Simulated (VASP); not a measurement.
Crystal: TePb.

```
CELL_PARAMETERS angstrom
0.00000 3.29437 3.29437
3.29437 0.00000 3.29437
3.29437 3.29437 0.00000
ATOMIC_POSITIONS crystal
Pb 0.00000 0.00000 0.00000
Te 0.50000 0.50000 0.50000
```

Program: VASP 6.6.1. Alike in all runs: task single point; potentials or basis VASP PAW PBE potentials, release 64 (Pb_d, Te); no spin polarisation; cell as given; cutoff (eV) 520; smearing fermi-dirac 0.05 eV.

Order these runs on this cell by their pressure, lowest first.
A. level BHLYP; k mesh 4 × 4 × 4; grid for exact exchange (PRECFOCK) Normal; share of exact exchange 0.5
B. level BLYP; k mesh 7 × 7 × 7
C. level PBE+D3(BJ); k mesh 7 × 7 × 7

C (-1.8 GPa), A (0.3 GPa), B (2.6 GPa).

Caveats: the PAW data sets were made with another functional, which shifts forces and pressure a little (at least some runs).

Run times: 3 timed runs behind this (inputs of 2 atoms) needed 11 s to 17 min of wall time each, on one MPI rank of AMD EPYC 7R13 (Zen 3) or Intel Xeon 6975P-C (Granite Rapids). The hosts were shared with other jobs.
